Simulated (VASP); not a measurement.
Input of a VASP 6.6.1 run:

Contents of INCAR:

```
SYSTEM = BP
ALGO     = Normal         ! electronic algorithm
DIPOL    = 0.5 0.5 0.333
EDIFF    = 1E-6           ! SCF threshold, eV
ENCUT    = 420            ! plane-wave cutoff, eV
GGA      = PE             ! functional
GGA_COMPAT= .FALSE.      
IDIPOL   = 3            
ISIF     = 2              ! what is computed and relaxed
ISMEAR   = 0              ! smearing method
IVDW     = 12             ! dispersion correction
LASPH    = .TRUE.         ! aspherical terms in the spheres
LCHARG   = .FALSE.        ! write CHGCAR
LDIPOL   = .TRUE.       
LREAL    = .FALSE.        ! projectors in reciprocal space
LWAVE    = .FALSE.        ! write WAVECAR
NBANDS   = 11             ! bands
NELM     = 120            ! most SCF steps
NELMDL   = -8           
PREC     = Accurate       ! precision mode
SIGMA    = 0.04           ! smearing width, eV
```

KPOINTS

```
k-points
0
G
  12 12 1
  0 0 0
```

Contents of POSCAR:

```
BP
1.0
    3.2484659632      0.0000000000      0.0000000000
   -1.6242329816      2.8132540475      0.0000000000
    0.0000000000      0.0000000000     22.8000000000
B P
1 1
Direct
    0.3333333333      0.6666666667      0.3325670779
    0.6666666667      0.3333333333      0.3331113180
```

Potentials or basis: VASP PAW PBE potentials, release 64 (B, P).

Launch:

```bash
$ cat potpaw_PBE.64/B/POTCAR potpaw_PBE.64/P/POTCAR > POTCAR
$ mpirun -np 1 vasp_std > vasp.out
```

(1) Predict the band gap on the k mesh.

(2) What does it give for the largest force?

(3) Estimate the dispersion energy per atom.

## Answers

(1) 0.94 eV.

(2) 0.035 eV/Å.

(3) -0.125 eV.

Cost: the PBE+D3(BJ) single point behind this (2 atoms in its input) took 40 s of wall time on one MPI rank of Intel Xeon 8481C. The host was shared with other jobs.
